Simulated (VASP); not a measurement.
# N2 in VASP: further runs

N2 is run at these levels: PBEsol; tasks: relaxation of the atoms, single point.

Everything below comes from runs of VASP 6.6.1. Logs are shortened: lines on timing, memory, paths and dates and some standing lists are left out, and cuts for length are marked.

### 1 The cell of the first run

The cell holds a molecule in a box, 2 atoms: a = 12.000 Å, b = 12.200 Å, c = 12.400 Å, α = 90.00°, β = 90.00°, γ = 90.00°.

### 2 Relaxation of the atoms, PBEsol

Input file INCAR:

```
PREC = Accurate
ENCUT = 520
EDIFF = 1E-7
ISMEAR = 0
SIGMA = 0.01
LREAL = F
LASPH = T
NELM = 120
ALGO = Normal
ISIF = 2
LWAVE = F
LCHARG = F
GGA = PS
IBRION = 2
NSW = 60
EDIFFG = -0.01
GGA_COMPAT = F
NELMIN = 4
NELMDL = -8
```

Input file KPOINTS:

```
regular mesh
0
Gamma
  1 1 1
```

Input file POSCAR:

```
N
1.0
   12.0000000000      0.0000000000      0.0000000000
    0.0000000000     12.2000000000      0.0000000000
    0.0000000000      0.0000000000     12.4000000000
N
2
Direct
    0.5000000000      0.5000000000      0.4557258065
    0.5000000000      0.5000000000      0.5442741935
```

Potentials or basis: VASP PAW PBE potentials, release 64 (N).

On the command line:

```bash
cat potpaw_PBE.64/N/POTCAR > POTCAR
mpirun -np 1 vasp_gam > vasp.out
```

OUTCAR:

```text
PREC = Accurate
   ENCUT = 520
   EDIFF = 1E-7
   ISMEAR = 0
   LREAL = F
   LASPH = T
   NELM = 120
   ISIF = 2
   GGA = PS
   IBRION = 2
   NSW = 60
   EDIFFG = -0.01
   NELMIN = 4
   NELMDL = -8

 ion  position               nearest neighbor table
   1  0.500  0.500  0.456-   2 1.10
   2  0.500  0.500  0.544-   1 1.10

  LATTYP: Found a simple orthorhombic cell.
 ALAT       =    12.0000000000
 B/A-ratio  =     1.0166666667
 C/A-ratio  =     1.0333333333

  Lattice vectors:

 A1 = (  12.0000000000,   0.0000000000,   0.0000000000)
 A2 = (   0.0000000000,  12.2000000000,   0.0000000000)
 A3 = (   0.0000000000,   0.0000000000,  12.4000000000)

Analysis of symmetry for initial positions (statically):
=====================================================================
 Subroutine PRICEL returns:
 Original cell was already a primitive cell.

 Routine SETGRP: Setting up the symmetry group for a
 simple orthorhombic supercell.

 Subroutine GETGRP returns: Found  8 space group operations
 (whereof  8 operations were pure point group operations)
 out of a pool of  8 trial point group operations.

The static configuration has the point symmetry D_2h.

Analysis of symmetry for dynamics (positions and initial velocities):
=====================================================================
 Subroutine PRICEL returns:
 Original cell was already a primitive cell.

 Routine SETGRP: Setting up the symmetry group for a
 simple orthorhombic supercell.

 Subroutine GETGRP returns: Found  8 space group operations
 (whereof  8 operations were pure point group operations)
 out of a pool of  8 trial point group operations.

The dynamic configuration has the point symmetry D_2h.

 Subroutine INISYM returns: Found  8 space group operations
 (whereof  8 operations are pure point group operations),
 and found     1 'primitive' translations

----------------------------------------------------------------------------------------

                                     Primitive cell

  volume of cell :    1815.3600

  direct lattice vectors                    reciprocal lattice vectors
    12.000000000  0.000000000  0.000000000     0.083333333  0.000000000  0.000000000
     0.000000000 12.200000000  0.000000000     0.000000000  0.081967213  0.000000000
     0.000000000  0.000000000 12.400000000     0.000000000  0.000000000  0.080645161

  length of vectors
    12.000000000 12.200000000 12.400000000     0.083333333  0.081967213  0.080645161

  position of ions in fractional coordinates (direct lattice)
     0.500000000  0.500000000  0.455725806
     0.500000000  0.500000000  0.544274194

  ion indices of the primitive-cell ions
   primitive index   ion index
                 1           1
                 2           2

----------------------------------------------------------------------------------------

 KPOINTS: regular mesh

Automatic generation of k-mesh.
 Grid dimensions read from file:
 generate k-points for:    1    1    1

 Generating k-lattice:

  Cartesian coordinates                     Fractional coordinates (reciprocal lattice)
     0.083333333  0.000000000  0.000000000     1.000000000  0.000000000  0.000000000
     0.000000000  0.081967213  0.000000000     0.000000000  1.000000000  0.000000000
     0.000000000  0.000000000  0.080645161     0.000000000  0.000000000  1.000000000

  Length of vectors
     0.083333333  0.081967213  0.080645161

  Shift w.r.t. Gamma in fractional coordinates (k-lattice)
     0.000000000  0.000000000  0.000000000

 Subroutine IBZKPT returns following result:
 ===========================================

 Found      1 irreducible k-points:

 Following reciprocal coordinates:
            Coordinates               Weight
  0.000000  0.000000  0.000000      1.000000
   k-points           NKPTS =      1   k-points in BZ     NKDIM =      1   number of bands    NBANDS=      9
   number of dos      NEDOS =    301   number of ions     NIONS =      2
   total plane-waves  NPLWV = 829440
   dimension x,y,z NGX =    90 NGY =   96 NGZ =   96
   dimension x,y,z NGXF=   180 NGYF=  192 NGZF=  192
   ions per type =               2
   NGX,Y,Z   is equivalent  to a cutoff of  12.47, 13.08, 12.87 a.u.
   NGXF,Y,Z  is equivalent  to a cutoff of  24.94, 26.16, 25.74 a.u.
 SYSTEM =  unknown system
   PREC   = accura    normal or accurate (medium, high low for compatibility)
   ISTART =      0    job   : 0-new  1-cont  2-samecut
   ICHARG =      2    charge: 1-file 2-atom 10-const
   ISPIN  =      1    spin polarized calculation?
   LNONCOLLINEAR =      F non collinear calculations
   LSORBIT =      F    spin-orbit coupling
   LASPH  =      T    aspherical Exc in radial PAW
   ENCUT  =  520.0 eV  38.22 Ry    6.18 a.u.  22.31 22.68 23.06*2*pi/ulx,y,z
   NELM   =    120;   NELMIN=  4; NELMDL= -8     # of ELM steps
   EDIFF  = 0.1E-06   stopping-criterion for ELM
   LREAL  =      F    real-space projection
   EDIFFG = -.1E-01   stopping-criterion for IOM
   NSW    =     60    number of steps for IOM
   IBRION =      2    ionic relax: 0-MD 1-quasi-New 2-CG
   NFREE  =      1    steps in history (QN), initial steepest desc. (CG)
   ISIF   =      2    stress and relaxation
   ISYM   =      2    0-nonsym 1-usesym 2-fastsym
   POTIM  = 0.5000    time-step for ionic-motion
   TEBEG  =    0.0;   TEEND  =   0.0 temperature during run
   PSTRESS=    0.0 pullay stress
   NELECT =      10.0000    total number of electrons
   NUPDOWN=      -1.0000    fix difference up-down
   EMIN   =  10.00;   EMAX   =-10.00  energy-range for DOS
   EFERMI =   0.00;   METHOD = LEGACY
   ISMEAR =     0;   SIGMA  =   0.01  broadening in eV -4-tet -1-fermi 0-gaus
   EFERMI_NEDOS =   21; number of points for ismear=-14 and -15
   IALGO  =     38    algorithm
   IMIX   =      4    mixing-type and parameters
     AMIX     =   0.40;   BMIX     =  1.00
     AMIX_MAG =   1.60;   BMIX_MAG =  1.00
  volume/ion in A,a.u.               =     907.68      6125.33
  Fermi-wavevector in a.u.,A,eV,Ry     =   0.289126  0.546369  1.137364  0.083594
  Thomas-Fermi vector in A             =   1.146562
   LORBIT       =      0    0 simple, 1 ext, 2 COOP (PROOUT), +10 PAW based schemes
   GGA     = PS    functional components
   LHFCALC =     F    Hartree Fock is set to
   AEXX    =    0.0000 exact exchange contribution
   IVDW    =     0    specifies the selected vdW correction
   LEPSILON=     F    determine dielectric tensor
   LRPA    =     F    only Hartree local field effects (RPA)
 conjugate gradient relaxation of ions
 non-spin polarized calculation
 Gauss-broadening in eV      SIGMA  =   0.01
  energy-cutoff  :      520.00
  volume of cell :     1815.36
 maximum number of plane-waves:     24454
 NGX is ok and might be reduce to    90

--------------------------------------- Ionic step        1  -------------------------------------------

 number of electron      10.0000000 magnetization

 Free energy of the ion-electron system (eV)
  ---------------------------------------------------
  ext. energy  EPLUGINS =         0.00000000
  ---------------------------------------------------
  free energy    TOTEN  =       -17.04669324 eV

  energy without entropy =      -17.04669324  energy(sigma->0) =      -17.04669324

------------------------ aborting loop because EDIFF is reached ----------------------------------------

  FORCE on cell =-STRESS in cart. coord.  units (eV):
  Direction    XX          YY          ZZ          XY          YZ          ZX
  --------------------------------------------------------------------------------------
  -------------------------------------------------------------------------------------
  Total       -0.0592829     -0.0581977      2.3246014     -0.0000000      0.0000000      0.0000000
  in kB       -0.0523211     -0.0513634      2.0516171     -0.0000000      0.0000000      0.0000000
  external PRESSURE =       0.6493109 kB  Pullay stress =       0.0000000 kB
[... 21 lines left out ...]
  energy  without entropy=      -17.0466932407  energy(sigma->0) =      -17.04669324

--------------------------------------- Ionic step        2  -------------------------------------------

 number of electron      10.0000000 magnetization

 E-fermi :  -9.8207     XC(G=0):  -0.3512

 val. band max:       -9.9326508333   @ k =   0.0000   0.0000   0.0000
 cond. band min:      -3.9196473211   @ k =   0.0000   0.0000   0.0000
 fundamental gap:      6.0130035122
 Fermi energy:        -9.8207333761

 k-point     1 :       0.0000    0.0000    0.0000
  band No.  band energies     occupation
      1     -25.1904      2.00000
      2     -14.7018      2.00000
      3     -10.1492      2.00000
      4     -10.1492      2.00000
      5      -9.9327      2.00000
      6      -3.9196      0.00000
      7      -3.9196      0.00000
      8      -0.1538      0.00000
      9       0.7463      0.00000

------------------------ aborting loop because EDIFF is reached ----------------------------------------
[... 209 lines left out ...]
  energy  without entropy=      -17.0614366240  energy(sigma->0) =      -17.06143662

--------------------------------------- Ionic step        8  -------------------------------------------

 number of electron      10.0000000 magnetization

 Free energy of the ion-electron system (eV)
  ---------------------------------------------------
  ext. energy  EPLUGINS =         0.00000000
  ---------------------------------------------------
  free energy    TOTEN  =       -17.06143670 eV

  energy without entropy =      -17.06143670  energy(sigma->0) =      -17.06143670

 E-fermi : -10.0152     XC(G=0):  -0.3350

 val. band max:      -10.0787160408   @ k =   0.0000   0.0000   0.0000
 cond. band min:      -2.0320984907   @ k =   0.0000   0.0000   0.0000
 fundamental gap:      8.0466175501
 Fermi energy:       -10.0151869625

 k-point     1 :       0.0000    0.0000    0.0000
  band No.  band energies     occupation
      1     -28.0869      2.00000
      2     -13.3722      2.00000
      3     -11.4967      2.00000
      4     -11.4967      2.00000
      5     -10.0787      2.00000
      6      -2.0321      0.00000
      7      -2.0321      0.00000
      8      -0.1260      0.00000
      9       0.8009      0.00000

------------------------ aborting loop because EDIFF is reached ----------------------------------------
[... 25 lines left out ...]
  FREE ENERGIE OF THE ION-ELECTRON SYSTEM (eV)
  ---------------------------------------------------
  free  energy   TOTEN  =       -17.0614367011 eV

  energy  without entropy=      -17.0614367011  energy(sigma->0) =      -17.06143670

 reached required accuracy - stopping structural energy minimisation
```

It took 8.4 min on 1 thread of Intel Xeon 8481C, shared host; peak memory 1.5 GiB.

What came out:

| Item | Value |
| --- | --- |
| Free energy | -17.0614 eV |
| Largest force after relaxing | 0.010 eV/Å |
| Gap between the frontier levels | 8.05 eV |

Forces in eV/Å, atoms in the order of the input:
```
N    0.000  0.000 -0.010
N    0.000  0.000  0.010
```

Final structure:
```cif
data_structure
_symmetry_space_group_name_H-M 'P 1'
_symmetry_Int_Tables_number 1
_cell_length_a 12.0000
_cell_length_b 12.2000
_cell_length_c 12.4000
_cell_angle_alpha 90.000
_cell_angle_beta 90.000
_cell_angle_gamma 90.000
_cell_volume 1815.36
loop_
_atom_site_label
_atom_site_type_symbol
_atom_site_fract_x
_atom_site_fract_y
_atom_site_fract_z
_atom_site_occupancy
N1 N 0.50000 0.50000 0.45518 1
N2 N 0.50000 0.50000 0.54482 1
```

Caveat: the standard files for N, O and F lose accuracy on very short bonds; the PAW data sets were made with another functional, which shifts forces and pressure a little.

### 3 Single point, PBEsol

Input file INCAR:

```
  PREC = Accurate
  ENCUT = 520
  EDIFF = 1E-6
  ISMEAR = 0
  SIGMA = 0.01
  LREAL = False
  LASPH = True
  NELM = 120
  ALGO = Normal
  ISIF = 2
  LWAVE = False
  LCHARG = False
  GGA = PS
  NBANDS = 12
  GGA_COMPAT = False
  NELMDL = -8
```

KPOINTS is that of step 2.

Input file POSCAR:

```
N
1.0
   12.0000000000      0.0000000000      0.0000000000
    0.0000000000     12.2000000000      0.0000000000
    0.0000000000      0.0000000000     12.4000000000
N
2
Direct
    0.5000000000      0.5000000000      0.4556546383
    0.5000000000      0.5000000000      0.5443453617
```

Potentials or basis: VASP PAW PBE potentials, release 64 (N).

On the command line:

```bash
cat potpaw_PBE.64/N/POTCAR > POTCAR
mpirun -np 1 vasp_gam > vasp.out
```

It took 1.7 min on 1 thread of Intel Xeon 8481C, shared host; peak memory 1.1 GiB.

The run converged. Its results:

- Free energy: -17.0503 eV
- Largest force: 1.902 eV/Å
- Gap between the frontier levels: 8.19 eV

Forces on the atoms (eV/Å):
```
N    0.000  0.000 -1.902
N    0.000  0.000  1.902
```

Levels at points of the mesh, in eV from the valence-band top:
| k point | band 1 | band 2 | band 3 | band 4 | band 5 | band 6 | band 7 | band 8 | band 9 | band 10 |
| --- | --- | --- | --- | --- | --- | --- | --- | --- | --- | --- |
| (0.00, 0.00, 0.00) | -18.19 | -3.20 | -1.51 | -1.51 | 0.00 | 8.19 | 8.19 | 9.95 | 10.87 | 10.89 |

Caveat: the standard files for N, O and F lose accuracy on very short bonds; the PAW data sets were made with another functional, which shifts forces and pressure a little.
